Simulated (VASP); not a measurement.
# ZnS (F-43m) in VASP: relaxation of cell and atoms with LDA

Aim: the relaxation of cell and atoms of ZnS with LDA.

All numbers are computed with VASP 6.6.1; they aren't measurements. Logs are shortened: lines on timing, memory, paths and dates and some standing lists are left out, and cuts for length are marked.

## Step 1: The cell of the first run

It takes space group F-43m (No. 216, cubic). The conventional cell has a = 5.387 Å, b = 5.387 Å, c = 5.387 Å, α = 90.00°, β = 90.00°, γ = 90.00°. Zn (site symmetry -43m) has 4 S at 2.33 Å within 3.1 Å. S (site symmetry -43m) has 4 Zn at 2.33 Å within 3.1 Å.

## Step 2: Relaxation of cell and atoms, LDA

Input file INCAR:

```
ALGO = Normal
EDIFF = 1E-7
EDIFFG = -0.002
ENCUT = 500
GGA = CA
GGA_COMPAT = False
IBRION = 2
ISIF = 3
ISMEAR = 0
LASPH = True
LCHARG = False
LREAL = False
LWAVE = False
NELM = 120
NELMIN = 4
NSW = 100
PREC = Accurate
SIGMA = 0.02
```

Input file KPOINTS:

```
k-points
0
Gamma
  10 10 10
```

Input file POSCAR:

```
ZnS
1.0
    0.0000000000      2.6936828800      2.6936828800
    2.6936828800      0.0000000000      2.6936828800
    2.6936828800      2.6936828800      0.0000000000
Zn S
1 1
Direct
    0.0000000000      0.0000000000      0.0000000000
    0.2500000000      0.2500000000      0.2500000000
```

Potentials or basis: VASP PAW LDA potentials, release 64 (Zn, S).

On the command line:

```
$ cat potpaw_LDA.64/Zn/POTCAR potpaw_LDA.64/S/POTCAR > POTCAR
$ mpirun -np 1 vasp_std > vasp.out
```

OUTCAR:

```text
EDIFF = 1E-7
   EDIFFG = -0.002
   ENCUT = 500
   GGA = CA
   IBRION = 2
   ISIF = 3
   ISMEAR = 0
   LASPH = True
   LREAL = False
   NELM = 120
   NELMIN = 4
   NSW = 100
   PREC = Accurate

 ion  position               nearest neighbor table
   1  0.000  0.000  0.000-   2 2.33   2 2.33   2 2.33   2 2.33
   2  0.250  0.250  0.250-   1 2.33   1 2.33   1 2.33   1 2.33

  LATTYP: Found a face centered cubic cell.
 ALAT       =     5.3873657600

  Lattice vectors:

 A1 = (   0.0000000000,   2.6936828800,   2.6936828800)
 A2 = (   2.6936828800,   0.0000000000,   2.6936828800)
 A3 = (   2.6936828800,   2.6936828800,   0.0000000000)

Analysis of symmetry for initial positions (statically):
=====================================================================
 Subroutine PRICEL returns:
 Original cell was already a primitive cell.

 Routine SETGRP: Setting up the symmetry group for a
 face centered cubic supercell.

 Subroutine GETGRP returns: Found 24 space group operations
 (whereof 24 operations were pure point group operations)
 out of a pool of 48 trial point group operations.

The static configuration has the point symmetry T_d .

Analysis of symmetry for dynamics (positions and initial velocities):
=====================================================================
 Subroutine PRICEL returns:
 Original cell was already a primitive cell.

 Routine SETGRP: Setting up the symmetry group for a
 face centered cubic supercell.

 Subroutine GETGRP returns: Found 24 space group operations
 (whereof 24 operations were pure point group operations)
 out of a pool of 48 trial point group operations.

The dynamic configuration has the point symmetry T_d .

 Subroutine INISYM returns: Found 24 space group operations
 (whereof 24 operations are pure point group operations),
 and found     1 'primitive' translations

----------------------------------------------------------------------------------------

                                     Primitive cell

  volume of cell :      39.0903

  direct lattice vectors                    reciprocal lattice vectors
     0.000000000  2.693682880  2.693682880    -0.185619474  0.185619474  0.185619474
     2.693682880  0.000000000  2.693682880     0.185619474 -0.185619474  0.185619474
     2.693682880  2.693682880  0.000000000     0.185619474  0.185619474 -0.185619474

  length of vectors
     3.809442862  3.809442862  3.809442862     0.321502360  0.321502360  0.321502360

  position of ions in fractional coordinates (direct lattice)
     0.000000000  0.000000000  0.000000000
     0.250000000  0.250000000  0.250000000

  ion indices of the primitive-cell ions
   primitive index   ion index
                 1           1
                 2           2

----------------------------------------------------------------------------------------

 KPOINTS: k-points

Automatic generation of k-mesh.
 Grid dimensions read from file:
 generate k-points for:   10   10   10

 Generating k-lattice:

  Cartesian coordinates                     Fractional coordinates (reciprocal lattice)
    -0.018561947  0.018561947  0.018561947     0.100000000  0.000000000  0.000000000
     0.018561947 -0.018561947  0.018561947     0.000000000  0.100000000  0.000000000
     0.018561947  0.018561947 -0.018561947     0.000000000  0.000000000  0.100000000

  Length of vectors
     0.032150236  0.032150236  0.032150236

  Shift w.r.t. Gamma in fractional coordinates (k-lattice)
     0.000000000  0.000000000  0.000000000

 Subroutine IBZKPT returns following result:
 ===========================================

 Found     47 irreducible k-points:

 Following reciprocal coordinates:
            Coordinates               Weight
  0.000000  0.000000  0.000000      1.000000
  0.100000  0.000000  0.000000      8.000000
  0.200000  0.000000  0.000000      8.000000
  0.300000  0.000000  0.000000      8.000000
  0.400000  0.000000  0.000000      8.000000
  0.500000  0.000000  0.000000      4.000000
[... 16 lines left out ...]
  0.300000  0.300000  0.000000      6.000000
  0.400000  0.300000  0.000000     24.000000
 [... further k-points ...]
   k-points           NKPTS =     47   k-points in BZ     NKDIM =     47   number of bands    NBANDS=     13
   number of dos      NEDOS =    301   number of ions     NIONS =      2
   total plane-waves  NPLWV =  21952
   dimension x,y,z NGX =    28 NGY =   28 NGZ =   28
   dimension x,y,z NGXF=    56 NGYF=   56 NGZF=   56
   ions per type =               1   1
   NGX,Y,Z   is equivalent  to a cutoff of  12.22, 12.22, 12.22 a.u.
   NGXF,Y,Z  is equivalent  to a cutoff of  24.44, 24.44, 24.44 a.u.
 SYSTEM =  unknown system
   PREC   = accura    normal or accurate (medium, high low for compatibility)
   ISTART =      0    job   : 0-new  1-cont  2-samecut
   ICHARG =      2    charge: 1-file 2-atom 10-const
   ISPIN  =      1    spin polarized calculation?
   LNONCOLLINEAR =      F non collinear calculations
   LSORBIT =      F    spin-orbit coupling
   LASPH  =      T    aspherical Exc in radial PAW
   ENCUT  =  500.0 eV  36.75 Ry    6.06 a.u.   6.95  6.95  6.95*2*pi/ulx,y,z
   NELM   =    120;   NELMIN=  4; NELMDL= -5     # of ELM steps
   EDIFF  = 0.1E-06   stopping-criterion for ELM
   LREAL  =      F    real-space projection
   EDIFFG = -.2E-02   stopping-criterion for IOM
   NSW    =    100    number of steps for IOM
   IBRION =      2    ionic relax: 0-MD 1-quasi-New 2-CG
   NFREE  =      1    steps in history (QN), initial steepest desc. (CG)
   ISIF   =      3    stress and relaxation
   ISYM   =      2    0-nonsym 1-usesym 2-fastsym
   POTIM  = 0.5000    time-step for ionic-motion
   TEBEG  =    0.0;   TEEND  =   0.0 temperature during run
   PSTRESS=    0.0 pullay stress
   NELECT =      18.0000    total number of electrons
   NUPDOWN=      -1.0000    fix difference up-down
   EMIN   =  10.00;   EMAX   =-10.00  energy-range for DOS
   EFERMI =   0.00;   METHOD = LEGACY
   ISMEAR =     0;   SIGMA  =   0.02  broadening in eV -4-tet -1-fermi 0-gaus
   EFERMI_NEDOS =   21; number of points for ismear=-14 and -15
   IALGO  =     38    algorithm
   IMIX   =      4    mixing-type and parameters
     AMIX     =   0.40;   BMIX     =  1.00
     AMIX_MAG =   1.60;   BMIX_MAG =  1.00
  volume/ion in A,a.u.               =      19.55       131.90
  Fermi-wavevector in a.u.,A,eV,Ry     =   1.264181  2.388955 21.744194  1.598153
  Thomas-Fermi vector in A             =   2.397499
   LORBIT       =      0    0 simple, 1 ext, 2 COOP (PROOUT), +10 PAW based schemes
   GGA     = CA    functional components
   LHFCALC =     F    Hartree Fock is set to
   AEXX    =    0.0000 exact exchange contribution
   IVDW    =     0    specifies the selected vdW correction
   LEPSILON=     F    determine dielectric tensor
   LRPA    =     F    only Hartree local field effects (RPA)
 conjugate gradient relaxation of ions
 non-spin polarized calculation
 Gauss-broadening in eV      SIGMA  =   0.02
  energy-cutoff  :      500.00
  volume of cell :       39.09
 maximum number of plane-waves:      1006
   NGX = 13   NGY = 13   NGZ = 13

--------------------------------------- Ionic step        1  -------------------------------------------

 number of electron      18.0000006 magnetization

 Free energy of the ion-electron system (eV)
  ---------------------------------------------------
  ext. energy  EPLUGINS =         0.00000000
  ---------------------------------------------------
  free energy    TOTEN  =        -8.18602906 eV

  energy without entropy =       -8.18602906  energy(sigma->0) =       -8.18602906

------------------------ aborting loop because EDIFF is reached ----------------------------------------

  FORCE on cell =-STRESS in cart. coord.  units (eV):
  Direction    XX          YY          ZZ          XY          YZ          ZX
  --------------------------------------------------------------------------------------
  -------------------------------------------------------------------------------------
  Total       -0.9108071     -0.9108071     -0.9108071      0.0000000      0.0000000     -0.0000000
  in kB      -37.3308261    -37.3308261    -37.3308261      0.0000000      0.0000000     -0.0000000
  external PRESSURE =     -37.3308261 kB  Pullay stress =       0.0000000 kB
[... 57 lines left out ...]
  energy  without entropy=       -8.2047213502  energy(sigma->0) =       -8.20472135

--------------------------------------- Ionic step        3  -------------------------------------------

 number of electron      18.0000016 magnetization

 Free energy of the ion-electron system (eV)
  ---------------------------------------------------
  ext. energy  EPLUGINS =         0.00000000
  ---------------------------------------------------
  free energy    TOTEN  =        -8.20829384 eV

  energy without entropy =       -8.20829384  energy(sigma->0) =       -8.20829384

 E-fermi :   2.5748     XC(G=0): -10.3028

 val. band max:        2.4836584250   @ k =   0.0000   0.0000   0.0000
 cond. band min:       4.6305350943   @ k =   0.0000   0.0000   0.0000
 fundamental gap:      2.1468766694
 Fermi energy:         2.5747972325

 k-point     1 :       0.0000    0.0000    0.0000
  band No.  band energies     occupation
      1     -11.0416      2.00000
      2      -4.2591      2.00000
      3      -4.2591      2.00000
      4      -4.2591      2.00000
      5      -3.7096      2.00000
      6      -3.7096      2.00000
      7       2.4837      2.00000
      8       2.4837      2.00000
      9       2.4837      2.00000
     10       4.6305      0.00000
     11       8.6952      0.00000
     12       8.6952      0.00000
     13       8.6952      0.00000
[... 353 lines left out ...]
 k-point    24 :       0.4000    0.3000    0.0000
  band No.  band energies     occupation
      1      -9.9474      2.00000
      2      -4.3094      2.00000
      3      -3.9880      2.00000
      4      -3.9806      2.00000
      5      -3.6877      2.00000
      6      -3.6438      2.00000
      7      -1.5078      2.00000
      8       0.2740      2.00000
      9       0.5106      2.00000
     10       6.2572      0.00000
     11       7.0890      0.00000
     12      11.2729      0.00000
     13      12.2504      0.00000

 [... further k-points ...]

------------------------ aborting loop because EDIFF is reached ----------------------------------------

  FORCE on cell =-STRESS in cart. coord.  units (eV):
  Direction    XX          YY          ZZ          XY          YZ          ZX
  --------------------------------------------------------------------------------------
  -------------------------------------------------------------------------------------
  Total       -0.0022546     -0.0022546     -0.0022546      0.0000000      0.0000000     -0.0000000
  in kB       -0.0969437     -0.0969437     -0.0969437      0.0000000      0.0000000     -0.0000000
  external PRESSURE =      -0.0969437 kB  Pullay stress =       0.0000000 kB
[... 17 lines left out ...]
  FREE ENERGIE OF THE ION-ELECTRON SYSTEM (eV)
  ---------------------------------------------------
  free  energy   TOTEN  =        -8.2082938431 eV

  energy  without entropy=       -8.2082938431  energy(sigma->0) =       -8.20829384

 reached required accuracy - stopping structural energy minimisation
```

It took 45 s on 1 thread of Intel Xeon (Emerald Rapids), shared host; peak memory 0.15 GiB.

Results:

- Free energy: -8.2083 eV
- Relaxed volume: 18.63 Å³/atom
- Relaxed cell: a = 3.749 Å, b = 3.749 Å, c = 3.749 Å, α = 60.00°, β = 60.00°, γ = 60.00°
- Space group after relaxing (to 0.1 Å): F-43m (No. 216)
- Energy gained by relaxing: 11.1 meV/atom
- Ionic steps: 3
- Pressure after relaxing: 0.0 GPa
- Band gap on the k mesh: 2.15 eV

Step by step:
```
step  energy change (eV)  largest force (eV/Å)  pressure (GPa)  volume (Å³)
   1              0.0000                0.0000           -3.73        39.09
   2             -0.0187                0.0000            1.72        36.57
   3             -0.0223                0.0000           -0.01        37.26
```

Final structure:
```
Zn S
1.0
     0.00000    2.65098    2.65098
     2.65098    0.00000    2.65098
     2.65098    2.65098    0.00000
Zn S
1 1
Direct
  0.00000 0.00000 0.00000
  0.25000 0.25000 0.25000
```
